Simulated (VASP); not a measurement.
# BAs in VASP: further runs, part 3 of 3

VASP 6.6.1.

## (4) Single point, PBE (volume scaled by 1.04)

INCAR

```
ALGO = Normal ; EDIFF = 1E-6
ENCUT = 520 ; GGA = PE
ISIF = 2 ; ISMEAR = -1
LASPH = True ; LCHARG = False
LREAL = False ; LWAVE = False
NBANDS = 11 ; NELM = 100
PREC = Accurate ; SIGMA = 0.05
```

KPOINTS

```
k-points
0
Gamma
  10 10 10
```

POSCAR

```
BAs
1.0
    0.0000000000      2.4199312360      2.4199312360
    2.4199312360      0.0000000000      2.4199312360
    2.4199312360      2.4199312360      0.0000000000
As B
1 1
Direct
    0.7500000000      0.7500000000      0.7500000000
    0.0000000000      0.0000000000      0.0000000000
```

Potentials or basis: VASP PAW PBE potentials, release 64 (As, B).

Run with:

```
$ cat potpaw_PBE.64/As/POTCAR potpaw_PBE.64/B/POTCAR > POTCAR
$ mpirun -np 1 vasp_std > vasp.out
```

OUTCAR:

```text
EDIFF = 1E-6
   ENCUT = 520
   GGA = PE
   ISIF = 2
   ISMEAR = -1
   LASPH = True
   LREAL = False
   NELM = 100
   PREC = Accurate

 ion  position               nearest neighbor table
   1  0.750  0.750  0.750-   2 2.10   2 2.10   2 2.10   2 2.10
   2  0.000  0.000  0.000-   1 2.10   1 2.10   1 2.10   1 2.10

  LATTYP: Found a face centered cubic cell.
 ALAT       =     4.8398624720

  Lattice vectors:

 A1 = (   0.0000000000,   2.4199312360,   2.4199312360)
 A2 = (   2.4199312360,   0.0000000000,   2.4199312360)
 A3 = (   2.4199312360,   2.4199312360,   0.0000000000)

Analysis of symmetry for initial positions (statically):
=====================================================================
 Subroutine PRICEL returns:
 Original cell was already a primitive cell.

 Routine SETGRP: Setting up the symmetry group for a
 face centered cubic supercell.

 Subroutine GETGRP returns: Found 24 space group operations
 (whereof 24 operations were pure point group operations)
 out of a pool of 48 trial point group operations.

The static configuration has the point symmetry T_d .

Analysis of symmetry for dynamics (positions and initial velocities):
=====================================================================
 Subroutine PRICEL returns:
 Original cell was already a primitive cell.

 Routine SETGRP: Setting up the symmetry group for a
 face centered cubic supercell.

 Subroutine GETGRP returns: Found 24 space group operations
 (whereof 24 operations were pure point group operations)
 out of a pool of 48 trial point group operations.

The dynamic configuration has the point symmetry T_d .

 Subroutine INISYM returns: Found 24 space group operations
 (whereof 24 operations are pure point group operations),
 and found     1 'primitive' translations

----------------------------------------------------------------------------------------

                                     Primitive cell
[... 117 lines left out ...]
   LHFCALC =     F    Hartree Fock is set to
   AEXX    =    0.0000 exact exchange contribution
   IVDW    =     0    specifies the selected vdW correction
   LEPSILON=     F    determine dielectric tensor
   LRPA    =     F    only Hartree local field effects (RPA)
 non-spin polarized calculation
  energy-cutoff  :      520.00
  volume of cell :       28.34
 maximum number of plane-waves:       785
 NGX is ok and might be reduce to    28
   NGX = 13   NGY = 13   NGZ = 13

 number of electron       8.0000000 magnetization

 Free energy of the ion-electron system (eV)
  ---------------------------------------------------
  ext. energy  EPLUGINS =         0.00000000
  ---------------------------------------------------
  free energy    TOTEN  =       -11.41136037 eV

  energy without entropy =      -11.41136031  energy(sigma->0) =      -11.41136034

 E-fermi :   6.2908     XC(G=0): -10.4151

 val. band max:        5.7005614431   @ k =   0.0000   0.0000   0.0000
 cond. band min:       6.9156624660   @ k =   0.4000   0.4000   0.0000
 fundamental gap:      1.2151010229
 Fermi energy:         6.2908491924

 k-point     1 :       0.0000    0.0000    0.0000
  band No.  band energies     occupation
      1      -9.3489      2.00000
      2       5.7006      1.99999
      3       5.7006      1.99999
      4       5.7006      1.99999
      5       8.9289      0.00000
      6       8.9289      0.00000
      7       8.9289      0.00000
      8       9.8943      0.00000
      9      15.0972      0.00000
     10      18.4944      0.00000
     11      18.4944      0.00000
[... 309 lines left out ...]
 k-point    24 :       0.4000    0.3000    0.0000
  band No.  band energies     occupation
      1      -6.8114      2.00000
      2      -0.6534      2.00000
      3       1.8850      2.00000
      4       2.3547      2.00000
      5       7.4165      0.00000
      6       9.0795      0.00000
      7      14.2610      0.00000
      8      14.5136      0.00000
      9      17.4157      0.00000
     10      21.0247      0.00000
     11      21.3193      0.00000

 [... further k-points ...]

------------------------ aborting loop because EDIFF is reached ----------------------------------------

  FORCE on cell =-STRESS in cart. coord.  units (eV):
  Direction    XX          YY          ZZ          XY          YZ          ZX
  --------------------------------------------------------------------------------------
  -------------------------------------------------------------------------------------
  Total       -0.3298624     -0.3298624     -0.3298624      0.0000000      0.0000000     -0.0000000
  in kB      -18.6467998    -18.6467998    -18.6467998      0.0000000      0.0000000     -0.0000000
  external PRESSURE =     -18.6467998 kB  Pullay stress =       0.0000000 kB

 VOLUME and BASIS-vectors are now :
 -----------------------------------------------------------------------------
  energy-cutoff  :      520.00
  volume of cell :       28.34
      direct lattice vectors                 reciprocal lattice vectors
     0.000000000  2.419931236  2.419931236    -0.206617441  0.206617441  0.206617441
     2.419931236  0.000000000  2.419931236     0.206617441 -0.206617441  0.206617441
     2.419931236  2.419931236  0.000000000     0.206617441  0.206617441 -0.206617441

 POSITION                                       TOTAL-FORCE (eV/Angst)
 -----------------------------------------------------------------------------------
      3.62990      3.62990      3.62990         0.000000      0.000000      0.000000
      0.00000      0.00000      0.00000        -0.000000     -0.000000     -0.000000
 -----------------------------------------------------------------------------------
    total drift:                                0.000000      0.000000      0.000000

  FREE ENERGIE OF THE ION-ELECTRON SYSTEM (eV)
  ---------------------------------------------------
  free  energy   TOTEN  =       -11.4113603728 eV

  energy  without entropy=      -11.4113603117  energy(sigma->0) =      -11.41136034
```

OSZICAR:

```text
N       E                     dE             d eps       ncg     rms          rms(c)
DAV:   1     0.123062371471E+02    0.12306E+02   -0.38507E+03  1034   0.646E+02
DAV:   2    -0.112310376515E+02   -0.23537E+02   -0.22293E+02  1398   0.102E+02
DAV:   3    -0.119748401749E+02   -0.74380E+00   -0.74200E+00  1279   0.170E+01
DAV:   4    -0.119772702240E+02   -0.24300E-02   -0.24299E-02  1140   0.107E+00
DAV:   5    -0.119772739429E+02   -0.37189E-05   -0.37197E-05  1236   0.456E-02    0.466E+00
DAV:   6    -0.114676084076E+02    0.50967E+00   -0.14675E+00  1091   0.481E+00    0.227E+00
DAV:   7    -0.114171161503E+02    0.50492E-01   -0.16488E-01  1199   0.200E+00    0.952E-01
DAV:   8    -0.114108940861E+02    0.62221E-02   -0.19279E-02  1172   0.782E-01    0.943E-02
DAV:   9    -0.114111953967E+02   -0.30131E-03   -0.78478E-04  1166   0.158E-01    0.545E-02
DAV:  10    -0.114113538138E+02   -0.15842E-03   -0.19447E-04  1078   0.845E-02    0.118E-02
DAV:  11    -0.114113600574E+02   -0.62436E-05   -0.57677E-06  1266   0.160E-02    0.968E-03
DAV:  12    -0.114113603728E+02   -0.31538E-06   -0.28467E-06  1091   0.920E-03
   1 F= -.11411360E+02 E0= -.11411360E+02  d E =-.611453E-07
```

stdout:

```text
POSCAR found type information on POSCAR AsB
 POSCAR found :  2 types and       2 ions
 scaLAPACK will be used
 LDA part: xc-table for (Slater+PW92), standard interpolation
 POSCAR, INCAR and KPOINTS ok, starting setup
 FFT: planning ... GRIDC
 FFT: planning ... GRID_SOFT
 FFT: planning ... GRID
 WAVECAR not read
 entering main loop
```

Wall time 19 s (1 thread of AMD EPYC 7R43 (Zen 3), shared host); peak memory 0.12 GiB.

Results:

* Free energy: -11.4114 eV
* Pressure: -1.9 GPa
* Band gap on the k mesh: 1.22 eV, indirect (least direct gap 3.23 eV)

 A k mesh can miss the band edges.

## (5) Single point, PBE (volume scaled by 1.06)

INCAR

```
SYSTEM = BAs
ALGO = Normal ; EDIFF = 1E-7
ENCUT = 520 ; GGA = PE
ISIF = 2 ; ISMEAR = -1
LASPH = .TRUE. ; LCHARG = .FALSE.
LREAL = .FALSE. ; LWAVE = .FALSE.
NBANDS = 11 ; NELM = 80
PREC = Accurate ; SIGMA = 0.05
```

KPOINTS

```
k-points
0
G
  10 10 10
  0 0 0
```

POSCAR

```
BAs
1.0
    0.0000000000      2.4353452264      2.4353452264
    2.4353452264      0.0000000000      2.4353452264
    2.4353452264      2.4353452264      0.0000000000
As B
1 1
Direct
    0.7500000000      0.7500000000      0.7500000000
    0.0000000000      0.0000000000      0.0000000000
```

Run with:

```
$ cat potpaw_PBE.64/As/POTCAR potpaw_PBE.64/B/POTCAR > POTCAR
$ mpirun -np 1 vasp_std > vasp.out
```

Wall time 24 s (1 thread of AMD EPYC 7R43 (Zen 3), shared host); peak memory 0.12 GiB.

The run converged. Its results:

- Free energy: -11.4012 eV
- Pressure: -4.1 GPa
- Band gap on the k mesh: 1.23 eV, indirect (least direct gap 3.21 eV)

Levels at points of the mesh, in eV from the valence-band top:
| k point | band 1 | band 2 | band 3 | band 4 | band 5 | band 6 | band 7 | band 8 | band 9 |
| --- | --- | --- | --- | --- | --- | --- | --- | --- | --- |
| (0.00, 0.00, 0.00) | -14.88 | 0.00 | 0.00 | 0.00 | 3.21 | 3.21 | 3.21 | 3.96 | 9.31 |
| (0.50, 0.00, 0.00) | -12.22 | -8.37 | -1.72 | -1.72 | 2.36 | 4.71 | 4.71 | 8.74 | 12.30 |
| (0.50, 0.50, 0.00) | -10.99 | -8.21 | -3.84 | -3.84 | 1.49 | 1.50 | 10.82 | 10.82 | 12.36 |

 A k mesh can miss the band edges.

## (6) Single point, PBE (atoms moved at random)

INCAR

```
SYSTEM = BAs
PREC = Accurate
ENCUT = 520
EDIFF = 1E-6
ISMEAR = -1
SIGMA = 0.05
LREAL = .False.
LASPH = .True.
NELM = 80
ALGO = Normal
ISIF = 2
LWAVE = .False.
LCHARG = .False.
GGA = PE
NBANDS = 11
```

KPOINTS

```
Automatic mesh
0
Gamma
  10 10 10
  0 0 0
```

POSCAR

```
BAs
1.0
    0.0000000000      2.3885000000      2.3885000000
    2.3885000000      0.0000000000      2.3885000000
    2.3885000000      2.3885000000      0.0000000000
As B
1 1
Direct
    0.7496230000      0.7495860000      0.7316970000
    0.0033120000     -0.0222670000     -0.0148580000
```

Potentials or basis: VASP PAW PBE potentials, release 64 (As, B).

Run with:

```
$ cat potpaw_PBE.64/As/POTCAR potpaw_PBE.64/B/POTCAR > POTCAR
$ mpirun -np 1 vasp_std > vasp.out
```

Run time: 2.9 min. Hardware: 1 thread of AMD EPYC 7R43 (Zen 3), shared host; peak memory 0.25 GiB.

Results (log left out):

| Quantity | Value |
| --- | --- |
| Free energy | -11.3734 eV |
| Pressure | 3.7 GPa |
| Largest force | 1.009 eV/Å |
| Band gap on the k mesh | 0.65 eV, indirect (least direct gap 2.40 eV) |

Forces on the atoms (eV/Å):
```
As  -0.705  0.197 -0.695
B    0.705 -0.197  0.695
```

Stress tensor (GPa, compression positive):
```
 3.63  1.84 -0.47
 1.84  3.78  1.87
-0.47  1.87  3.63
```

Levels at points of the mesh, in eV from the valence-band top:
```tsv
k point	band 2	band 3	band 4	band 5	band 6	band 7
(0.00, 0.00, 0.00)	-0.88	-0.62	0.00	2.40	2.85	3.06
(0.50, 0.00, 0.00)	-9.33	-2.60	-2.02	2.19	3.88	4.72
(0.00, 0.50, 0.00)	-9.06	-2.49	-2.28	2.09	4.01	4.31
(0.00, 0.00, 0.50)	-9.33	-2.60	-2.02	2.18	3.88	4.71
(0.50, 0.50, 0.50)	-9.45	-2.51	-2.07	2.24	4.04	4.68
(0.50, 0.50, 0.00)	-9.03	-4.68	-4.48	0.79	1.05	10.76
(0.00, 0.50, 0.50)	-9.03	-4.68	-4.48	0.79	1.05	10.75
(0.50, 0.00, 0.50)	-9.04	-4.62	-4.53	0.88	0.95	10.84
```

Caveat: the cell differs from its parent crystal (atoms moved at random); forces of over 1 eV/Å act on the atoms, so gaps and moduli don't describe the material at rest.

## (7) Summary

```csv
cell,gap on the mesh (eV),pressure (GPa)
"a = 3.378 Å, angles 60.0°, 2 atoms",0.65,3.7
"a = 3.400 Å, angles 60.0°, 2 atoms",1.20,0.7
"a = 3.422 Å, angles 60.0°, 2 atoms",1.22,-1.9
"a = 3.444 Å, angles 60.0°, 2 atoms",1.23,-4.1
```

Alike in all rows: task single point; level PBE; potentials or basis VASP PAW PBE potentials, release 64 (As, B); no spin polarisation; k mesh 10 × 10 × 10; cutoff (eV) 520; smearing fermi-dirac 0.05 eV.

Caveats: forces of over 1 eV/Å act on the atoms, so gaps and moduli don't describe the material at rest (some runs).

Total energies depend on the potentials used, so only differences within one code and one set of settings carry meaning.
